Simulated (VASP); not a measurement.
# Zr2Te3Pd2 (P6/mmm) in VASP: notebook

The runs below take Zr2Te3Pd2 through single point, with PBE.

Program: VASP 6.6.1. These are calculated values, not measurements. Logs are shortened: lines on timing, memory, paths and dates and some standing lists are left out, and cuts for length are marked.

**1. The cell of the first run**

Symmetry: P6/mmm, No. 191, hexagonal system. Conventional cell: a = 6.196 Å, b = 6.196 Å, c = 4.984 Å, α = 90.00°, β = 90.00°, γ = 120.00°. Within 4.0 Å of Zr (site symmetry -6m2) lie 6 Te at 3.07 Å and 3 Pd at 3.58 Å and 3 Zr at 3.58 Å. Te (site symmetry mmm) has 4 Zr at 3.07 Å and 4 Te at 3.10 Å and 6 Pd at 3.10 to 3.98 Å within 4.0 Å. Pd (site symmetry 6/mmm) has 2 Pd at 2.49 Å and 6 Te at 3.10 Å within 3.3 Å. Pd (site symmetry 6/mmm) has 2 Pd at 2.49 Å within 3.3 Å.

The cell was generated, and may not be a known phase.

**2. Single point, PBE**

The input, INCAR:

```
PREC     = Accurate       # precision mode
ENCUT    = 500            # plane-wave cutoff, eV
EDIFF    = 1E-6           # SCF threshold, eV
ISMEAR   = 0              # smearing method
SIGMA    = 0.2            # smearing width, eV
LREAL    = False          # projectors in reciprocal space
LASPH    = True           # aspherical terms in the spheres
NELM     = 120            # most SCF steps
ALGO     = Normal         # electronic algorithm
ISIF     = 2              # what is computed and relaxed
LWAVE    = False          # write WAVECAR
LCHARG   = False          # write CHGCAR
GGA      = PE             # functional
NBANDS   = 40             # bands
GGA_COMPAT= False
```

The input, KPOINTS:

```
regular mesh
0
Gamma
  3 3 3
```

The input, POSCAR:

```
Zr2Te3Pd2
1.0
    6.1956284857      0.0000000000      0.0000000000
   -3.0978142428      5.3655716610      0.0000000000
    0.0000000000      0.0000000000      4.9838434775
Zr Te Pd
2 3 2
Direct
    0.3333333333      0.6666666667      0.5000000000
    0.6666666667      0.3333333333      0.5000000000
    0.5000000000      0.0000000000      0.0000000000
    0.0000000000      0.5000000000      0.0000000000
    0.5000000000      0.5000000000      0.0000000000
    0.0000000000      0.0000000000      0.0000000000
    0.0000000000      0.0000000000      0.5000000000
```

Potentials or basis: VASP PAW PBE potentials, release 64 (Zr_sv, Te, Pd).

Run with:

```bash
> cat potpaw_PBE.64/Zr_sv/POTCAR potpaw_PBE.64/Te/POTCAR potpaw_PBE.64/Pd/POTCAR > POTCAR
> mpirun -np 1 vasp_std > vasp.out
```

OUTCAR:

```text
PREC = Accurate
   ENCUT = 500
   EDIFF = 1E-6
   ISMEAR = 0
   LREAL = False
   LASPH = True
   NELM = 120
   ISIF = 2
   GGA = PE

 ion  position               nearest neighbor table
   1  0.333  0.667  0.500-   3 3.07   3 3.07   4 3.07   4 3.07   5 3.07   5 3.07   7 3.58   2 3.58
                             2 3.58   7 3.58   7 3.58   2 3.58
   2  0.667  0.333  0.500-   3 3.07   3 3.07   4 3.07   4 3.07   5 3.07   5 3.07   7 3.58   1 3.58
                             1 3.58   7 3.58   7 3.58   1 3.58
   3  0.500  0.000  0.000-   1 3.07   2 3.07   1 3.07   2 3.07   5 3.10   5 3.10   6 3.10   6 3.10
                             4 3.10   4 3.10
   4  0.000  0.500  0.000-   1 3.07   2 3.07   1 3.07   2 3.07   6 3.10   6 3.10   5 3.10   5 3.10
                             3 3.10   3 3.10
   5  0.500  0.500  0.000-   1 3.07   2 3.07   1 3.07   2 3.07   3 3.10   3 3.10   4 3.10   4 3.10
                             6 3.10   6 3.10
   6  0.000  0.000  0.000-   7 2.49   7 2.49   4 3.10   4 3.10   3 3.10   3 3.10   5 3.10   5 3.10

   7  0.000  0.000  0.500-   6 2.49   6 2.49   1 3.58   2 3.58   1 3.58   2 3.58   2 3.58   1 3.58

  LATTYP: Found a hexagonal cell.
 ALAT       =     6.1956284857
 C/A-ratio  =     0.8044129000

  Lattice vectors:

 A1 = (   6.1956284857,   0.0000000000,   0.0000000000)
 A2 = (  -3.0978142428,   5.3655716610,   0.0000000000)
 A3 = (   0.0000000000,   0.0000000000,   4.9838434775)

Analysis of symmetry for initial positions (statically):
=====================================================================
 Subroutine PRICEL returns:
 Original cell was already a primitive cell.

 Routine SETGRP: Setting up the symmetry group for a
 hexagonal supercell.

 Subroutine GETGRP returns: Found 24 space group operations
 (whereof 24 operations were pure point group operations)
 out of a pool of 24 trial point group operations.

The static configuration has the point symmetry D_6h.

Analysis of symmetry for dynamics (positions and initial velocities):
=====================================================================
 Subroutine PRICEL returns:
 Original cell was already a primitive cell.

 Routine SETGRP: Setting up the symmetry group for a
 hexagonal supercell.

 Subroutine GETGRP returns: Found 24 space group operations
 (whereof 24 operations were pure point group operations)
 out of a pool of 24 trial point group operations.

The dynamic configuration has the point symmetry D_6h.

 Subroutine INISYM returns: Found 24 space group operations
 (whereof 24 operations are pure point group operations),
 and found     1 'primitive' translations

[... 90 lines left out ...]
   NFREE  =      0    steps in history (QN), initial steepest desc. (CG)
   ISIF   =      2    stress and relaxation
   ISYM   =      2    0-nonsym 1-usesym 2-fastsym
   POTIM  = 0.5000    time-step for ionic-motion
   TEBEG  =    0.0;   TEEND  =   0.0 temperature during run
   PSTRESS=    0.0 pullay stress
   NELECT =      62.0000    total number of electrons
   NUPDOWN=      -1.0000    fix difference up-down
   EMIN   =  10.00;   EMAX   =-10.00  energy-range for DOS
   EFERMI =   0.00;   METHOD = LEGACY
   ISMEAR =     0;   SIGMA  =   0.20  broadening in eV -4-tet -1-fermi 0-gaus
   EFERMI_NEDOS =   21; number of points for ismear=-14 and -15
   IALGO  =     38    algorithm
   IMIX   =      4    mixing-type and parameters
     AMIX     =   0.40;   BMIX     =  1.00
     AMIX_MAG =   1.60;   BMIX_MAG =  1.00
  volume/ion in A,a.u.               =      23.67       159.72
  Fermi-wavevector in a.u.,A,eV,Ry     =   1.179732  2.229371 18.936158  1.391768
  Thomas-Fermi vector in A             =   2.316038
   LORBIT       =      0    0 simple, 1 ext, 2 COOP (PROOUT), +10 PAW based schemes
   GGA     = PE    functional components
   LHFCALC =     F    Hartree Fock is set to
   AEXX    =    0.0000 exact exchange contribution
   IVDW    =     0    specifies the selected vdW correction
   LEPSILON=     F    determine dielectric tensor
   LRPA    =     F    only Hartree local field effects (RPA)
 non-spin polarized calculation
 Gauss-broadening in eV      SIGMA  =   0.20
  energy-cutoff  :      500.00
  volume of cell :      165.68
 maximum number of plane-waves:      4255
 NGX is ok and might be reduce to    48

 number of electron      62.0000001 magnetization

 Free energy of the ion-electron system (eV)
  ---------------------------------------------------
  ext. energy  EPLUGINS =         0.00000000
  ---------------------------------------------------
  free energy    TOTEN  =       -35.86935629 eV

  energy without entropy =      -35.68671728  energy(sigma->0) =      -35.77803679

 E-fermi :   8.7281     XC(G=0): -10.7599

 val. band max:        8.6856915974   @ k =   0.0000   0.0000   0.3333
 cond. band min:       8.8001394875   @ k =   0.3333   0.0000   0.3333
 fundamental gap:      0.1144478901
 Fermi energy:         8.7280728006

 k-point     1 :       0.0000    0.0000    0.0000
  band No.  band energies     occupation
      1     -41.1579      2.00000
      2     -41.1408      2.00000
      3     -19.2164      2.00000
      4     -19.2164      2.00000
      5     -19.1953      2.00000
      6     -19.1556      2.00000
[... 247 lines left out ...]
     39      10.8299      0.00000
     40      11.2947      0.00000

------------------------ aborting loop because EDIFF is reached ----------------------------------------

  FORCE on cell =-STRESS in cart. coord.  units (eV):
  Direction    XX          YY          ZZ          XY          YZ          ZX
  --------------------------------------------------------------------------------------
  -------------------------------------------------------------------------------------
  Total       -0.0524560     -0.0524560     -0.3554365     -0.0000000     -0.0000000      0.0000000
  in kB       -0.5072712     -0.5072712     -3.4372164     -0.0000000     -0.0000000      0.0000000
  external PRESSURE =      -1.4839196 kB  Pullay stress =       0.0000000 kB

 VOLUME and BASIS-vectors are now :
 -----------------------------------------------------------------------------
  energy-cutoff  :      500.00
  volume of cell :      165.68
      direct lattice vectors                 reciprocal lattice vectors
     6.195628486  0.000000000  0.000000000     0.161404126  0.093186716  0.000000000
    -3.097814243  5.365571661  0.000000000     0.000000000  0.186373431  0.000000000
     0.000000000  0.000000000  4.983843477     0.000000000  0.000000000  0.200648356

 POSITION                                       TOTAL-FORCE (eV/Angst)
 -----------------------------------------------------------------------------------
     -0.00000      3.57705      2.49192         0.000000      0.000000      0.000000
      3.09781      1.78852      2.49192         0.000000     -0.000000      0.000000
      3.09781      0.00000      0.00000        -0.000000      0.000000      0.000000
     -1.54891      2.68279      0.00000        -0.000000      0.000000      0.000000
      1.54891      2.68279      0.00000        -0.000000      0.000000      0.000000
      0.00000      0.00000      0.00000        -0.000000      0.000000      0.000000
      0.00000      0.00000      2.49192        -0.000000      0.000000      0.000000
 -----------------------------------------------------------------------------------
    total drift:                               -0.000000      0.000000     -0.000000

  FREE ENERGIE OF THE ION-ELECTRON SYSTEM (eV)
  ---------------------------------------------------
  free  energy   TOTEN  =       -35.8693562942 eV

  energy  without entropy=      -35.6867172805  energy(sigma->0) =      -35.77803679
```

Run time: 56 s. Hardware: 1 thread of Intel Xeon (Emerald Rapids), shared host; peak memory 0.29 GiB.

Results:

| Item | Value |
| --- | --- |
| Free energy | -35.8694 eV |
| Pressure | -0.1 GPa |
| Band gap on the k mesh | zero (bands 31 and 32 overlap by 0.44 eV) |

Caveat: the k points lie up to 0.42 Å⁻¹ apart; spin-orbit coupling is left out, which moves the levels of the heavy elements.

**3. Single point, PBE**

This run uses another cell than the first one, of 27.50 Å³/atom.

The input, INCAR:

```
ALGO     = Normal         # electronic algorithm
EDIFF    = 1E-6           # SCF threshold, eV
ENCUT    = 500            # plane-wave cutoff, eV
GGA      = PE             # functional
GGA_COMPAT= F            
ISIF     = 2              # what is computed and relaxed
ISMEAR   = 0              # smearing method
LASPH    = T              # aspherical terms in the spheres
LCHARG   = F              # write CHGCAR
LREAL    = F              # projectors in reciprocal space
LWAVE    = F              # write WAVECAR
NBANDS   = 40             # bands
NELM     = 120            # most SCF steps
PREC     = Accurate       # precision mode
SIGMA    = 0.2            # smearing width, eV
```

The input, KPOINTS:

```
k-points
0
Gamma
  4 4 2
```

The input, POSCAR:

```
Zr2Te3Pd2
1.0
    5.1427015436      0.0000000000      0.0000000000
   -2.5713507718      4.4537101809      0.0000000000
    0.0000000000      0.0000000000      8.4040335156
Zr Te Pd
2 3 2
Direct
    0.0000000000      0.0000000000      0.8524606825
    0.0000000000      0.0000000000      0.1475393175
    0.3333333333      0.6666666667      0.5000000000
    0.6666666667      0.3333333333      0.5000000000
    0.0000000000      0.0000000000      0.5000000000
    0.3333333333      0.6666666667      0.0000000000
    0.6666666667      0.3333333333      0.0000000000
```

Potentials or basis: VASP PAW PBE potentials, release 64 (Zr_sv, Te, Pd).

Run with:

```bash
> cat potpaw_PBE.64/Zr_sv/POTCAR potpaw_PBE.64/Te/POTCAR potpaw_PBE.64/Pd/POTCAR > POTCAR
> mpirun -np 1 vasp_std > vasp.out
```

Wall time 1.7 min (1 thread of Intel Xeon (Emerald Rapids), shared host); peak memory 0.33 GiB.

The run converged. Its results:

```yaml
Free_energy: -33.9539 eV
Pressure: 0.4 GPa
Largest_force: 0.005 eV/Å
Band_gap_on_the_k_mesh: zero (bands 31 and 32 overlap by 0.49 eV)
```

Forces in eV/Å, atoms in the order of the input:
```
Zr   0.000  0.000 -0.005
Zr   0.000  0.000  0.005
Te   0.000  0.000  0.000
Te   0.000  0.000  0.000
Te   0.000  0.000  0.000
Pd   0.000  0.000  0.000
Pd   0.000  0.000  0.000
```

Levels at points of the mesh, in eV from the Fermi level:
```tsv
k point	band 29	band 30	band 31	band 32	band 33	band 34
(0.00, 0.00, 0.00)	-0.42	-0.28	-0.04	-0.04	0.53	0.54
(0.50, 0.00, 0.00)	-0.90	-0.80	-0.10	0.14	0.25	0.59
(0.00, 0.00, 0.50)	-0.84	-0.21	-0.14	-0.14	0.20	0.20
(0.50, 0.00, 0.50)	-0.82	-0.77	-0.05	0.16	0.87	0.94
```

Caveat: the k points lie up to 0.37 Å⁻¹ apart; spin-orbit coupling is left out, which moves the levels of the heavy elements.

The gap in the log of VASP goes by the Fermi energy; the results here count the filled bands.